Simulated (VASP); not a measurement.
# BePd (Pm-3m) in VASP: further runs

The runs below take BePd through relaxation of cell and atoms, single point, with LDA.

Everything below comes from runs of VASP 6.6.1. Logs are shortened: lines on timing, memory, paths and dates and some standing lists are left out, and cuts for length are marked.

## (1) The cell of the first run

Symmetry: Pm-3m, No. 221, cubic system. The conventional cell has a = 2.813 Å, b = 2.813 Å, c = 2.813 Å, α = 90.00°, β = 90.00°, γ = 90.00°. Be (site symmetry m-3m) has 8 Pd at 2.44 Å and 6 Be at 2.81 Å within 3.2 Å. Pd (site symmetry m-3m) has 8 Be at 2.44 Å and 6 Pd at 2.81 Å within 3.2 Å.

## (2) Relaxation of cell and atoms, LDA

Input file INCAR:

```
SYSTEM = BePd
ALGO = Normal ; EDIFF = 1E-7
EDIFFG = -0.005 ; ENCUT = 600
GGA_COMPAT = .FALSE. ; IBRION = 2
ISIF = 3 ; ISMEAR = 0
LASPH = .TRUE. ; LCHARG = .FALSE.
LREAL = .FALSE. ; LWAVE = .FALSE.
NELM = 120 ; NELMIN = 4
NSW = 100 ; PREC = Accurate
SIGMA = 0.1
```

Input file KPOINTS:

```
k-points
0
G
  14 14 14
  0 0 0
```

Input file POSCAR:

```
BePd
1.0
    2.8130000000      0.0000000000      0.0000000000
    0.0000000000      2.8130000000      0.0000000000
    0.0000000000      0.0000000000      2.8130000000
Be Pd
1 1
Direct
    0.0000000000      0.0000000000      0.0000000000
    0.5000000000      0.5000000000      0.5000000000
```

Potentials or basis: VASP PAW LDA potentials, release 64 (Be, Pd).

The run is started by

```console
$ cat potpaw_LDA.64/Be/POTCAR potpaw_LDA.64/Pd/POTCAR > POTCAR
$ mpirun -np 1 vasp_std > vasp.out
```

OUTCAR:

```text
SYSTEM = BePd
   EDIFF = 1E-7
   EDIFFG = -0.005
   ENCUT = 600
   IBRION = 2
   ISIF = 3
   ISMEAR = 0
   LASPH = .TRUE.
   LREAL = .FALSE.
   NELM = 120
   NELMIN = 4
   NSW = 100
   PREC = Accurate

 ion  position               nearest neighbor table
   1  0.000  0.000  0.000-   2 2.44   2 2.44   2 2.44   2 2.44   2 2.44   2 2.44   2 2.44   2 2.44

   2  0.500  0.500  0.500-   1 2.44   1 2.44   1 2.44   1 2.44   1 2.44   1 2.44   1 2.44   1 2.44

  LATTYP: Found a simple cubic cell.
 ALAT       =     2.8130000000

  Lattice vectors:

 A1 = (   2.8130000000,   0.0000000000,   0.0000000000)
 A2 = (   0.0000000000,   2.8130000000,   0.0000000000)
 A3 = (   0.0000000000,   0.0000000000,   2.8130000000)

Analysis of symmetry for initial positions (statically):
=====================================================================
 Subroutine PRICEL returns:
 Original cell was already a primitive cell.

 Routine SETGRP: Setting up the symmetry group for a
 simple cubic supercell.

 Subroutine GETGRP returns: Found 48 space group operations
 (whereof 48 operations were pure point group operations)
 out of a pool of 48 trial point group operations.

The static configuration has the point symmetry O_h .

Analysis of symmetry for dynamics (positions and initial velocities):
=====================================================================
 Subroutine PRICEL returns:
 Original cell was already a primitive cell.

 Routine SETGRP: Setting up the symmetry group for a
 simple cubic supercell.

 Subroutine GETGRP returns: Found 48 space group operations
 (whereof 48 operations were pure point group operations)
 out of a pool of 48 trial point group operations.

The dynamic configuration has the point symmetry O_h .

 Subroutine INISYM returns: Found 48 space group operations
 (whereof 48 operations are pure point group operations),
 and found     1 'primitive' translations

----------------------------------------------------------------------------------------

                                     Primitive cell

  volume of cell :      22.2592

  direct lattice vectors                    reciprocal lattice vectors
     2.813000000  0.000000000  0.000000000     0.355492357  0.000000000  0.000000000
     0.000000000  2.813000000  0.000000000     0.000000000  0.355492357  0.000000000
     0.000000000  0.000000000  2.813000000     0.000000000  0.000000000  0.355492357

  length of vectors
     2.813000000  2.813000000  2.813000000     0.355492357  0.355492357  0.355492357

  position of ions in fractional coordinates (direct lattice)
     0.000000000  0.000000000  0.000000000
     0.500000000  0.500000000  0.500000000

  ion indices of the primitive-cell ions
   primitive index   ion index
                 1           1
                 2           2

----------------------------------------------------------------------------------------

 KPOINTS: k-points

Automatic generation of k-mesh.
 Grid dimensions read from file:
 generate k-points for:   14   14   14

 Generating k-lattice:

  Cartesian coordinates                     Fractional coordinates (reciprocal lattice)
     0.025392311  0.000000000  0.000000000     0.071428571  0.000000000  0.000000000
     0.000000000  0.025392311  0.000000000     0.000000000  0.071428571  0.000000000
     0.000000000  0.000000000  0.025392311     0.000000000  0.000000000  0.071428571

  Length of vectors
     0.025392311  0.025392311  0.025392311

  Shift w.r.t. Gamma in fractional coordinates (k-lattice)
     0.000000000  0.000000000  0.000000000

 Subroutine IBZKPT returns following result:
 ===========================================

 Found    120 irreducible k-points:

 Following reciprocal coordinates:
            Coordinates               Weight
  0.000000  0.000000  0.000000      1.000000
  0.071429  0.000000  0.000000      6.000000
  0.142857  0.000000  0.000000      6.000000
  0.214286  0.000000  0.000000      6.000000
  0.285714  0.000000  0.000000      6.000000
  0.357143  0.000000  0.000000      6.000000
[... 16 lines left out ...]
  0.285714  0.214286  0.000000     24.000000
  0.357143  0.214286  0.000000     24.000000
 [... further k-points ...]
   k-points           NKPTS =    120   k-points in BZ     NKDIM =    120   number of bands    NBANDS=     10
   number of dos      NEDOS =    301   number of ions     NIONS =      2
   total plane-waves  NPLWV =  13824
   dimension x,y,z NGX =    24 NGY =   24 NGZ =   24
   dimension x,y,z NGXF=    48 NGYF=   48 NGZF=   48
   ions per type =               1   1
   NGX,Y,Z   is equivalent  to a cutoff of  14.18, 14.18, 14.18 a.u.
   NGXF,Y,Z  is equivalent  to a cutoff of  28.37, 28.37, 28.37 a.u.
 SYSTEM =  BePd
   PREC   = accura    normal or accurate (medium, high low for compatibility)
   ISTART =      0    job   : 0-new  1-cont  2-samecut
   ICHARG =      2    charge: 1-file 2-atom 10-const
   ISPIN  =      1    spin polarized calculation?
   LNONCOLLINEAR =      F non collinear calculations
   LSORBIT =      F    spin-orbit coupling
   LASPH  =      T    aspherical Exc in radial PAW
   ENCUT  =  600.0 eV  44.10 Ry    6.64 a.u.   5.62  5.62  5.62*2*pi/ulx,y,z
   NELM   =    120;   NELMIN=  4; NELMDL= -5     # of ELM steps
   EDIFF  = 0.1E-06   stopping-criterion for ELM
   LREAL  =      F    real-space projection
   EDIFFG = -.5E-02   stopping-criterion for IOM
   NSW    =    100    number of steps for IOM
   IBRION =      2    ionic relax: 0-MD 1-quasi-New 2-CG
   NFREE  =      1    steps in history (QN), initial steepest desc. (CG)
   ISIF   =      3    stress and relaxation
   ISYM   =      2    0-nonsym 1-usesym 2-fastsym
   POTIM  = 0.5000    time-step for ionic-motion
   TEBEG  =    0.0;   TEEND  =   0.0 temperature during run
   PSTRESS=    0.0 pullay stress
   NELECT =      12.0000    total number of electrons
   NUPDOWN=      -1.0000    fix difference up-down
   EMIN   =  10.00;   EMAX   =-10.00  energy-range for DOS
   EFERMI =   0.00;   METHOD = LEGACY
   ISMEAR =     0;   SIGMA  =   0.10  broadening in eV -4-tet -1-fermi 0-gaus
   EFERMI_NEDOS =   21; number of points for ismear=-14 and -15
   IALGO  =     38    algorithm
   IMIX   =      4    mixing-type and parameters
     AMIX     =   0.40;   BMIX     =  1.00
     AMIX_MAG =   1.60;   BMIX_MAG =  1.00
  volume/ion in A,a.u.               =      11.13        75.11
  Fermi-wavevector in a.u.,A,eV,Ry     =   1.332393  2.517857 24.154012  1.775270
  Thomas-Fermi vector in A             =   2.461331
   LORBIT       =      0    0 simple, 1 ext, 2 COOP (PROOUT), +10 PAW based schemes
   GGA     = CA    functional components
   LHFCALC =     F    Hartree Fock is set to
   AEXX    =    0.0000 exact exchange contribution
   IVDW    =     0    specifies the selected vdW correction
   LEPSILON=     F    determine dielectric tensor
   LRPA    =     F    only Hartree local field effects (RPA)
 conjugate gradient relaxation of ions
 non-spin polarized calculation
 Gauss-broadening in eV      SIGMA  =   0.10
  energy-cutoff  :      600.00
  volume of cell :       22.26
 maximum number of plane-waves:       768
 NGX is ok and might be reduce to    24

--------------------------------------- Ionic step        1  -------------------------------------------

 number of electron      12.0000003 magnetization

 Free energy of the ion-electron system (eV)
  ---------------------------------------------------
  ext. energy  EPLUGINS =         0.00000000
  ---------------------------------------------------
  free energy    TOTEN  =       -11.93464021 eV

  energy without entropy =      -11.93002054  energy(sigma->0) =      -11.93233037

 E-fermi :   9.6891     XC(G=0): -12.5827

 val. band max:        9.6705612137   @ k =   0.5000   0.0000   0.0000
 cond. band min:       9.6925367663   @ k =   0.4286   0.3571   0.2857
 fundamental gap:      0.0219755525
 Fermi energy:         9.6891244778

 k-point     1 :       0.0000    0.0000    0.0000
  band No.  band energies     occupation
      1       0.0647      2.00000
      2       4.0845      2.00000
      3       4.0845      2.00000
      4       7.3662      2.00000
      5       7.3662      2.00000
      6       7.3662      2.00000
      7      14.9899      0.00000
      8      14.9899      0.00000
      9      14.9899      0.00000
     10      24.0958      0.00000

 k-point     2 :       0.0714    0.0000    0.0000
  band No.  band energies     occupation
      1       0.1628      2.00000
      2       4.1068      2.00000
      3       4.1362      2.00000
      4       7.2670      2.00000
      5       7.2670      2.00000
      6       7.3732      2.00000
      7      14.6193      0.00000
      8      15.1779      0.00000
      9      15.1779      0.00000
     10      23.9268      0.00000
[... 344 lines left out ...]
 POSITION                                       TOTAL-FORCE (eV/Angst)
 -----------------------------------------------------------------------------------
      0.00000      0.00000      0.00000        -0.000000      0.000000      0.000000
      1.37090      1.37090      1.37090         0.000000     -0.000000      0.000000
 -----------------------------------------------------------------------------------
    total drift:                                0.000000     -0.000000     -0.000000

  FREE ENERGIE OF THE ION-ELECTRON SYSTEM (eV)
  ---------------------------------------------------
  free  energy   TOTEN  =       -11.9369218506 eV

  energy  without entropy=      -11.9328518004  energy(sigma->0) =      -11.93488683

--------------------------------------- Ionic step        3  -------------------------------------------

 number of electron      12.0000004 magnetization

 Free energy of the ion-electron system (eV)
  ---------------------------------------------------
  ext. energy  EPLUGINS =         0.00000000
  ---------------------------------------------------
  free energy    TOTEN  =       -11.95608899 eV

  energy without entropy =      -11.95169775  energy(sigma->0) =      -11.95389337

 E-fermi :  10.3115     XC(G=0): -12.7905

 val. band max:       10.3094799215   @ k =   0.5000   0.0714   0.0714
 cond. band min:      10.3162763877   @ k =   0.5000   0.0000   0.0000
 fundamental gap:      0.0067964662
 Fermi energy:        10.3114870175

 k-point     1 :       0.0000    0.0000    0.0000
  band No.  band energies     occupation
      1       0.3635      2.00000
      2       4.3883      2.00000
      3       4.3883      2.00000
      4       7.8887      2.00000
      5       7.8887      2.00000
      6       7.8887      2.00000
      7      15.6509      0.00000
      8      15.6509      0.00000
      9      15.6509      0.00000
     10      25.0094      0.00000

 k-point     2 :       0.0714    0.0000    0.0000
  band No.  band energies     occupation
      1       0.4644      2.00000
      2       4.4120      2.00000
      3       4.4438      2.00000
      4       7.7819      2.00000
      5       7.7819      2.00000
      6       7.8962      2.00000
      7      15.2803      0.00000
      8      15.8487      0.00000
      9      15.8487      0.00000
     10      24.8173      0.00000
[... 308 lines left out ...]
 POSITION                                       TOTAL-FORCE (eV/Angst)
 -----------------------------------------------------------------------------------
      0.00000      0.00000      0.00000        -0.000000      0.000000      0.000000
      1.38790      1.38790      1.38790         0.000000     -0.000000      0.000000
 -----------------------------------------------------------------------------------
    total drift:                                0.000000     -0.000000     -0.000000

  FREE ENERGIE OF THE ION-ELECTRON SYSTEM (eV)
  ---------------------------------------------------
  free  energy   TOTEN  =       -11.9560889860 eV

  energy  without entropy=      -11.9516977451  energy(sigma->0) =      -11.95389337

 reached required accuracy - stopping structural energy minimisation
```

Wall time 35 s (1 thread of Intel Xeon 8481C, shared host); peak memory 0.17 GiB.

Results:

```
Free energy                           : -11.9561 eV
Relaxed volume                        : 10.69 Å³/atom
Relaxed cell                          : a = 2.776 Å, b = 2.776 Å, c = 2.776 Å, α = 90.00°, β = 90.00°, γ = 90.00°
Space group after relaxing (to 0.1 Å) : Pm-3m (No. 221)
Energy gained by relaxing             : 10.7 meV/atom
Ionic steps                           : 3
Pressure after relaxing               : 0.0 GPa
Band gap on the k mesh                : zero (bands 6 and 7 overlap by 6.27 eV)
```

The path:
```tsv
step	energy change (eV)	largest force (eV/Å)	pressure (GPa)	volume (Å³)
1	0.0000	0.0000	-7.55	22.26
2	-0.0023	0.0000	8.24	20.61
3	-0.0214	0.0000	-0.05	21.39
```

Final structure:
```xyz
2
Lattice="2.7758 0.0000 0.0000 0.0000 2.7758 0.0000 0.0000 0.0000 2.7758" Properties=species:S:1:pos:R:3 pbc="T T T"
Be    0.0000    0.0000    0.0000
Pd    1.3879    1.3879    1.3879
```

## (3) Single point, LDA

This run uses another cell than the first one, of 10.67 Å³/atom.

Input file INCAR:

```
ALGO = Normal ; EDIFF = 1E-6
ENCUT = 600 ; GGA_COMPAT = F
ISIF = 2 ; ISMEAR = -1
LASPH = T ; LCHARG = F
LREAL = F ; LWAVE = F
NBANDS = 13 ; NELM = 120
PREC = Accurate ; SIGMA = 0.15
```

Input file KPOINTS:

```
k-points
0
Gamma
  14 14 14
```

Input file POSCAR:

```
BePd
1.0
    2.7735279261      0.0000000000      0.0000000000
    0.0000000000      2.7735279261      0.0000000000
    0.0000000000      0.0000000000      2.7735279261
Be Pd
1 1
Direct
    0.0000000000      0.0000000000      0.0000000000
    0.5000000000      0.5000000000      0.5000000000
```

Potentials or basis: VASP PAW LDA potentials, release 64 (Be, Pd).

The run is started by

```console
$ cat potpaw_LDA.64/Be/POTCAR potpaw_LDA.64/Pd/POTCAR > POTCAR
$ mpirun -np 1 vasp_std > vasp.out
```

It took 17 s on 1 thread of Intel Xeon (Emerald Rapids), shared host; peak memory 0.16 GiB.

The run converged. Its results:

```yaml
Free_energy: -11.9794 eV
Pressure: 0.7 GPa
Band_gap_on_the_k_mesh: zero (bands 6 and 7 overlap by 6.28 eV)
```

Levels at points of the mesh, in eV from the Fermi level:
```csv
k point,band 2,band 3,band 4,band 5,band 6,band 7,band 8,band 9,band 10,band 11
"(0.00, 0.00, 0.00)",-5.92,-5.92,-2.40,-2.40,-2.40,5.37,5.37,5.37,14.74,14.74
"(0.50, 0.00, 0.00)",-5.40,-4.76,-4.07,-4.07,-2.25,0.03,10.40,10.40,11.53,14.96
"(0.50, 0.50, 0.00)",-5.14,-3.50,-3.50,-1.99,-1.99,-1.29,5.73,6.47,8.80,15.99
"(0.50, 0.50, 0.50)",-6.74,-6.74,-1.21,-1.21,4.99,5.70,5.70,5.70,6.98,6.98
```
